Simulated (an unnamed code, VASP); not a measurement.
NaCdCl3: VASP beside the unnamed code

```
CELL_PARAMETERS angstrom
5.16731 0.00000 0.00000
0.00000 5.16731 0.00000
0.00000 0.00000 5.16731
ATOMIC_POSITIONS crystal
Na 0.00000 0.00000 0.00000
Cd 0.50000 0.50000 0.50000
Cl 0.50000 0.50000 0.00000
Cl 0.50000 0.00000 0.50000
Cl 0.00000 0.50000 0.50000
```

Alike in both runs: task single point; functional PBE; k mesh 6 × 6 × 6; occupations fermi-dirac, width 0.02 eV; no spin polarisation.

```csv
,VASP,unnamed code
version,VASP 6.6.1,unnamed code
potentials or method,"VASP PAW PBE potentials, release 64 (Na_pv, Cd, Cl)","plane waves, PAW"
plane-wave cutoff (eV),520,420
valence electrons in the cell,40,50
```

|  | VASP | unnamed code | unnamed code less VASP |
| --- | --- | --- | --- |
| gap on the k mesh at the Fermi level (eV) | 1.88 | 1.89 | +0.009 |
| pressure (GPa) | 1.1 | 1.0 | -0.15 |

VASP's potentials hold 40 valence electrons a cell and the unnamed code's 50, so a difference there can come from the potentials and not from the codes.

Time and hardware:

- unnamed code: 2.7 s of wall time on 2 threads (processor not recorded), started by `dft run input.yaml --threads 2 --pin off --max-ram 2211MiB --backend cpu --events-out ev --progress --plain --runs-dir out`.

Each time is that of a single run on a host shared with other jobs, which can slow it. A run may also have computed things that aren't shown. The unnamed code was a development build.
